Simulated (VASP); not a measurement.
# In (Im-3m) in VASP: a series of runs

Aim: see how the results for In move with the level of theory and the settings. Levels: LDA, PBE, RPBE, PBEsol. Tasks: elastic constants, vibrations by perturbation theory, electric field gradients, density of states.

All numbers are computed with VASP 6.6.1; they aren't measurements. Logs are shortened: lines on timing, memory, paths and dates and some standing lists are left out, and cuts for length are marked.

### 1 The cell of the first run

The structure is cubic, space group Im-3m (No. 229). Conventional cell: a = 3.765 Å, b = 3.765 Å, c = 3.765 Å, α = 90.00°, β = 90.00°, γ = 90.00°. Within 4.3 Å of In (site symmetry m-3m) lie 14 In at 3.26 to 3.77 Å.

### 2 Elastic constants, LDA

The input, INCAR:

```
PREC = Accurate
ENCUT = 600
EDIFF = 1E-8
ISMEAR = -1
SIGMA = 0.05
LREAL = False
LASPH = True
NELM = 100
ALGO = Normal
ISIF = 3
LWAVE = False
LCHARG = True
GGA = CA
NBANDS = 12
IBRION = 6
NFREE = 2
POTIM = 0.015
NSW = 1
```

The input, KPOINTS:

```
Automatic mesh
0
Gamma
  7 7 7
```

The input, POSCAR:

```
In
1.0
   -1.8825252400      1.8825252400      1.8825252400
    1.8825252400     -1.8825252400      1.8825252400
    1.8825252400      1.8825252400     -1.8825252400
In
1
Direct
    0.0000000000      0.0000000000      0.0000000000
```

Potentials or basis: VASP PAW LDA potentials, release 64 (In_d).

Run with:

```
cat potpaw_LDA.64/In_d/POTCAR > POTCAR
mpirun -np 1 vasp_std > vasp.out
```

OUTCAR:

```text
PREC = Accurate
   ENCUT = 600
   EDIFF = 1E-8
   ISMEAR = -1
   LREAL = False
   LASPH = True
   NELM = 100
   ISIF = 3
   GGA = CA
   IBRION = 6
   NFREE = 2
   POTIM = 0.015
   NSW = 1

 ion  position               nearest neighbor table
   1  0.000  0.000  0.000-

  LATTYP: Found a body centered cubic cell.
 ALAT       =     3.7650504800

  Lattice vectors:

 A1 = (  -1.8825252400,   1.8825252400,   1.8825252400)
 A2 = (   1.8825252400,  -1.8825252400,   1.8825252400)
 A3 = (   1.8825252400,   1.8825252400,  -1.8825252400)

Analysis of symmetry for initial positions (statically):
=====================================================================
 Subroutine PRICEL returns:
 Original cell was already a primitive cell.

 Routine SETGRP: Setting up the symmetry group for a
 body centered cubic supercell.

 Subroutine GETGRP returns: Found 48 space group operations
 (whereof 48 operations were pure point group operations)
 out of a pool of 48 trial point group operations.

The static configuration has the point symmetry O_h .

Analysis of symmetry for dynamics (positions and initial velocities):
=====================================================================
 Subroutine PRICEL returns:
 Original cell was already a primitive cell.

 Routine SETGRP: Setting up the symmetry group for a
 body centered cubic supercell.

 Subroutine GETGRP returns: Found 48 space group operations
 (whereof 48 operations were pure point group operations)
 out of a pool of 48 trial point group operations.

The dynamic configuration has the point symmetry O_h .

 Subroutine INISYM returns: Found 48 space group operations
 (whereof 48 operations are pure point group operations),
 and found     1 'primitive' translations

----------------------------------------------------------------------------------------

                                     Primitive cell

  volume of cell :      26.6859

  direct lattice vectors                    reciprocal lattice vectors
    -1.882525240  1.882525240  1.882525240     0.000000000  0.265600689  0.265600689
     1.882525240 -1.882525240  1.882525240     0.265600689  0.000000000  0.265600689
     1.882525240  1.882525240 -1.882525240     0.265600689  0.265600689  0.000000000

  length of vectors
     3.260629362  3.260629362  3.260629362     0.375616096  0.375616096  0.375616096

  position of ions in fractional coordinates (direct lattice)
     0.000000000  0.000000000  0.000000000

  ion indices of the primitive-cell ions
   primitive index   ion index
                 1           1

----------------------------------------------------------------------------------------

 KPOINTS: Automatic mesh

Automatic generation of k-mesh.
 Grid dimensions read from file:
 generate k-points for:    7    7    7

 Generating k-lattice:

  Cartesian coordinates                     Fractional coordinates (reciprocal lattice)
     0.000000000  0.037942956  0.037942956     0.142857143  0.000000000  0.000000000
     0.037942956  0.000000000  0.037942956     0.000000000  0.142857143  0.000000000
     0.037942956  0.037942956  0.000000000     0.000000000  0.000000000  0.142857143

  Length of vectors
     0.053659442  0.053659442  0.053659442

  Shift w.r.t. Gamma in fractional coordinates (k-lattice)
     0.000000000  0.000000000  0.000000000
[... 63 lines left out ...]
   IALGO  =     38    algorithm
   IMIX   =      4    mixing-type and parameters
     AMIX     =   0.40;   BMIX     =  1.00
     AMIX_MAG =   1.60;   BMIX_MAG =  1.00
  volume/ion in A,a.u.               =      26.69       180.09
  Fermi-wavevector in a.u.,A,eV,Ry     =   1.288136  2.434225 22.576080  1.659295
  Thomas-Fermi vector in A             =   2.420108
   LORBIT       =      0    0 simple, 1 ext, 2 COOP (PROOUT), +10 PAW based schemes
   GGA     = CA    functional components
   LHFCALC =     F    Hartree Fock is set to
   AEXX    =    0.0000 exact exchange contribution
   IVDW    =     0    specifies the selected vdW correction
   LEPSILON=     F    determine dielectric tensor
   LRPA    =     F    only Hartree local field effects (RPA)
 finite differences with symmetry
 non-spin polarized calculation
  energy-cutoff  :      600.00
  volume of cell :       26.69
 maximum number of plane-waves:       935
 NGX is ok and might be reduce to    28
   NGX = 13   NGY = 13   NGZ = 13

--------------------------------------- Ionic step        1  -------------------------------------------

 number of electron      12.9999996 magnetization

 Free energy of the ion-electron system (eV)
  ---------------------------------------------------
  ext. energy  EPLUGINS =         0.00000000
  ---------------------------------------------------
  free energy    TOTEN  =        -3.16541853 eV

  energy without entropy =       -3.15744607  energy(sigma->0) =       -3.16143230

------------------------ aborting loop because EDIFF is reached ----------------------------------------

  FORCE on cell =-STRESS in cart. coord.  units (eV):
  Direction    XX          YY          ZZ          XY          YZ          ZX
  --------------------------------------------------------------------------------------
  -------------------------------------------------------------------------------------
  Total       -0.4791200     -0.4791200     -0.4791200     -0.0000000      0.0000000     -0.0000000
  in kB      -28.7655379    -28.7655379    -28.7655379     -0.0000000      0.0000000     -0.0000000
  external PRESSURE =     -28.7655379 kB  Pullay stress =       0.0000000 kB
[... 86 lines left out ...]
  FREE ENERGIE OF THE ION-ELECTRON SYSTEM (eV)
  ---------------------------------------------------
  free  energy   TOTEN  =        -3.1753518449 eV

  energy  without entropy=       -3.1704964142  energy(sigma->0) =       -3.17292413

[... ionic steps 4 to 12 ...]

--------------------------------------- Ionic step       13  -------------------------------------------

 number of electron      12.9999997 magnetization

------------------------ aborting loop because EDIFF is reached ----------------------------------------
[... 65 lines left out ...]
--------------------------------------- Ionic step       15  -------------------------------------------

 number of electron      12.9999998 magnetization

 Free energy of the ion-electron system (eV)
  ---------------------------------------------------
  ext. energy  EPLUGINS =         0.00000000
  ---------------------------------------------------
  free energy    TOTEN  =        -3.16542038 eV

  energy without entropy =       -3.15744791  energy(sigma->0) =       -3.16143414

 E-fermi :   7.1076     XC(G=0): -10.4349

 val. band max:        7.1052541719   @ k =  -0.4286  -0.4286   0.2857
 cond. band min:       7.4026033883   @ k =   0.2857   0.2857   0.0000
 fundamental gap:      0.2973492164
 Fermi energy:         7.1075810292

 k-point     1 :       0.0000    0.0000    0.0000
  band No.  band energies     occupation
      1      -7.5827      2.00000
      2      -7.5827      2.00000
      3      -7.5827      2.00000
      4      -7.3134      2.00000
      5      -7.3134      2.00000
      6      -2.4294      2.00000
      7      17.7307      0.00000
      8      17.7307      0.00000
      9      17.7307      0.00000
     10      20.0325      0.00000
     11      20.0325      0.00000
     12      20.0325      0.00000
[... 311 lines left out ...]
  FREE ENERGIE OF THE ION-ELECTRON SYSTEM (eV)
  ---------------------------------------------------
  free  energy   TOTEN  =        -3.1654203764 eV

  energy  without entropy=       -3.1574479105  energy(sigma->0) =       -3.16143414

 INTERNAL STRAIN TENSORS FROM STRAINED CELLS
 ============================================

 INTERNAL STRAIN TENSOR FOR ION    1 for displacements in x,y,z  (eV/Angst):
          X           Y           Z          XY          YZ          ZX
  --------------------------------------------------------------------------------
  x     0.00000    -0.00000    -0.00000     0.00000     0.00000     0.00000
  y     0.00000     0.00000    -0.00000     0.00000     0.00000    -0.00000
  z     0.00000    -0.00000     0.00000     0.00000    -0.00000     0.00000

 INTERNAL STRAIN TENSORS FROM DISPLACED ATOMS
 ============================================

 INTERNAL STRAIN TENSOR FOR ION    1 for displacements in x,y,z  (eV/Angst):
          X           Y           Z          XY          YZ          ZX
  --------------------------------------------------------------------------------
  x     0.00000     0.00000     0.00000     0.00000     0.00000     0.00000
  y     0.00000     0.00000     0.00000     0.00000     0.00000     0.00000
  z     0.00000     0.00000     0.00000     0.00000     0.00000     0.00000

 Eigenvectors and eigenvalues of the dynamical matrix
 ----------------------------------------------------

   1 f/i=    0.000000 THz     0.000000 2PiTHz    0.000000 cm-1     0.000000 meV
             X         Y         Z           dx          dy          dz
      0.000000  0.000000  0.000000    -0.418620    0.883800    0.208937

   2 f/i=    0.000000 THz     0.000000 2PiTHz    0.000000 cm-1     0.000000 meV
             X         Y         Z           dx          dy          dz
      0.000000  0.000000  0.000000     0.689161    0.458983   -0.560706

   3 f/i=    0.000000 THz     0.000000 2PiTHz    0.000000 cm-1     0.000000 meV
             X         Y         Z           dx          dy          dz
      0.000000  0.000000  0.000000     0.591451    0.090732    0.801220

--------------------------------------------------------------------------------------------------------

 ELASTIC MODULI CONTR FROM IONIC RELAXATION (kBar)
 Direction    XX          YY          ZZ          XY          YZ          ZX
 --------------------------------------------------------------------------------
 XX           0.0000      0.0000      0.0000      0.0000      0.0000      0.0000
 YY           0.0000      0.0000      0.0000      0.0000      0.0000      0.0000
 ZZ           0.0000      0.0000      0.0000      0.0000      0.0000      0.0000
 XY           0.0000      0.0000      0.0000      0.0000      0.0000      0.0000
 YZ           0.0000      0.0000      0.0000      0.0000      0.0000      0.0000
 ZX           0.0000      0.0000      0.0000      0.0000      0.0000      0.0000
 --------------------------------------------------------------------------------

 TOTAL ELASTIC MODULI (kBar)
 Direction    XX          YY          ZZ          XY          YZ          ZX
 --------------------------------------------------------------------------------
 XX        -864.5673    991.1250    991.1250     -0.0000      0.0000      0.0000
 YY         991.1250   -864.5673    991.1250      0.0000     -0.0000      0.0000
 ZZ         991.1250    991.1250   -864.5673     -0.0000      0.0000      0.0000
 XY          -0.0000      0.0000     -0.0000    170.0931      0.0000      0.0000
 YZ           0.0000     -0.0000      0.0000      0.0000    170.0931      0.0000
 ZX           0.0000      0.0000      0.0000      0.0000      0.0000    170.0931
 --------------------------------------------------------------------------------
```

It took 3.3 min on 1 thread of AMD EPYC 7R13 (Zen 3), shared host; peak memory 0.18 GiB.

Results:

```yaml
Elastic_constants_C11_C12_C44: -89, 96, 17 GPa
Voigt_bulk_modulus: 34 GPa
```

Elastic tensor in Voigt notation (GPa, in the Cartesian axes of the cell as first typed):
```
-89  96  96   0   0   0
 96 -89  96   0   0   0
 96  96 -89   0   0   0
  0   0   0  17   0   0
  0   0   0   0  17   0
  0   0   0   0   0  17
```

Clamped-ion elastic tensor (GPa):
```
-89  96  96   0   0   0
 96 -89  96   0   0   0
 96  96 -89   0   0   0
  0   0   0  17   0   0
  0   0   0   0  17   0
  0   0   0   0   0  17
```

On the elastic constants: the cell is under a tension of 2.9 GPa (a pressure of −2.9 GPa), the mean of the first three numbers on OUTCAR's first "in kB" line. By convention, VASP's IBRION = 6 tables give the curvature of the energy in logarithmic strain, while the moduli and stability follow from the slopes of stress against strain. In a stressed cell the two differ by the pressure in the nine constants of the upper-left block (C11, C12, …, C33). So 2.9 GPa was taken from those nine, and the others, such as C44, are unchanged. That makes C11 −89 GPa in place of −86, and the Voigt bulk modulus 34 GPa in place of 37. The table in the OUTCAR excerpt is as VASP printed it.

Caveat: the cell is under stress, which shifts elastic constants; the elastic tensor has a negative eigenvalue, so either the cell is unstable as it stands or the mesh is too thin; spin-orbit coupling is left out, which moves the levels of the heavy elements.

### 3 Vibrations by perturbation theory, LDA

The input, INCAR:

```
SYSTEM = In
  ALGO = Normal
  EDIFF = 1E-8
  ENCUT = 520
  GGA = CA
  IBRION = 8
  ISIF = 2
  ISMEAR = -1
  LASPH = .True.
  LCHARG = .True.
  LREAL = .False.
  LWAVE = .False.
  NBANDS = 12
  NELM = 80
  NSW = 1
  PREC = Accurate
  SIGMA = 0.05
```

The input, KPOINTS:

```
k-points
0
Gamma
  7 7 7
  0 0 0
```

POSCAR is that of step 2.

Potentials or basis: VASP PAW LDA potentials, release 64 (In_d).

Run with:

```
cat potpaw_LDA.64/In_d/POTCAR > POTCAR
mpirun -np 1 vasp_std > vasp.out
```

OUTCAR:

```text
SYSTEM = In
   EDIFF = 1E-8
   ENCUT = 520
   GGA = CA
   IBRION = 8
   ISIF = 2
   ISMEAR = -1
   LASPH = .True.
   LREAL = .False.
   NELM = 80
   NSW = 1
   PREC = Accurate

 ion  position               nearest neighbor table
   1  0.000  0.000  0.000-

  LATTYP: Found a body centered cubic cell.
 ALAT       =     3.7650504800

  Lattice vectors:

 A1 = (  -1.8825252400,   1.8825252400,   1.8825252400)
 A2 = (   1.8825252400,  -1.8825252400,   1.8825252400)
 A3 = (   1.8825252400,   1.8825252400,  -1.8825252400)

Analysis of symmetry for initial positions (statically):
=====================================================================
 Subroutine PRICEL returns:
 Original cell was already a primitive cell.

 Routine SETGRP: Setting up the symmetry group for a
[... 503 lines left out ...]

 Free energy of the ion-electron system (eV)
  ---------------------------------------------------
  ---------------------------------------------------
  free energy    TOTEN  =        -0.23047995 eV

  energy without entropy =       -0.23047995

------------------------ aborting loop because EDIFF is reached ----------------------------------------

 INTERNAL STRAIN TENSOR  FOR ION    1  DIRECTION 1   (eV/Angst):
 -----------------------------------------------------------------------------
    -0.00865  0.00000  0.00000
    -0.00000  0.00320  0.00000
     0.00000  0.00000  0.00320

 INTERNAL STRAIN TENSOR FOR ION    1 for displacements in x,y,z  (eV/Angst):
          X           Y           Z          XY          YZ          ZX
  --------------------------------------------------------------------------------
  x     0.00000     0.00000     0.00000     0.00000     0.00000     0.00000
  y     0.00000     0.00000     0.00000     0.00000     0.00000     0.00000
  z     0.00000     0.00000     0.00000     0.00000     0.00000     0.00000

 SECOND DERIVATIVES (NOT SYMMETRIZED)
 ------------------------------------
               1X          1Y          1Z
  1X    -0.068701    0.000000    0.000000
  1Y     0.000000   -0.068701    0.000000
  1Z     0.000000    0.000000   -0.068701

 Eigenvectors and eigenvalues of the dynamical matrix
 ----------------------------------------------------

   1 f  =    0.382404 THz     2.402717 2PiTHz   12.755633 cm-1     1.581496 meV
             X         Y         Z           dx          dy          dz
      0.000000  0.000000  0.000000     1.000000    0.000000    0.000000

   2 f  =    0.382404 THz     2.402717 2PiTHz   12.755633 cm-1     1.581496 meV
             X         Y         Z           dx          dy          dz
      0.000000  0.000000  0.000000     0.000000    1.000000    0.000000

   3 f  =    0.382404 THz     2.402717 2PiTHz   12.755633 cm-1     1.581496 meV
             X         Y         Z           dx          dy          dz
      0.000000  0.000000  0.000000     0.000000    0.000000    1.000000

--------------------------------------------------------------------------------------------------------

 ELASTIC MODULI CONTR FROM IONIC RELAXATION (kBar)
 Direction    XX          YY          ZZ          XY          YZ          ZX
 --------------------------------------------------------------------------------
 XX           0.0000      0.0000      0.0000      0.0000      0.0000      0.0000
 YY           0.0000      0.0000      0.0000      0.0000      0.0000      0.0000
 ZZ           0.0000      0.0000      0.0000      0.0000      0.0000      0.0000
 XY           0.0000      0.0000      0.0000      0.0000      0.0000      0.0000
 YZ           0.0000      0.0000      0.0000      0.0000      0.0000      0.0000
 ZX           0.0000      0.0000      0.0000      0.0000      0.0000      0.0000
 --------------------------------------------------------------------------------
```

stdout:

```text
POSCAR found type information on POSCAR In
 POSCAR found :  1 types and       1 ions
 scaLAPACK will be used
 LDA part: xc-table for (Slater(with rela. corr.)+CA(PZ))
 , standard interpolation
 POSCAR, INCAR and KPOINTS ok, starting setup
 FFT: planning ... GRIDC
 FFT: planning ... GRID_SOFT
 FFT: planning ... GRID
 WAVECAR not read
 entering main loop
 Linear response reoptimize wavefunctions to high precision
 Linear response DOF=           1
 Linear response progress:
 first order change of Fermi-energy  -0.69246E-04
 force on displaced ion       1 direction 1 :  -0.069   0.000   0.000
 Linear response finished
```

Wall time 9.5 s (1 thread of Intel Xeon 6975P-C (Granite Rapids), shared host); peak memory 0.14 GiB.

Caveat: the cell wasn't relaxed at this level first, which shifts response properties; spin-orbit coupling is left out, which moves the levels of the heavy elements.

(Continued in part 2 of 2.)
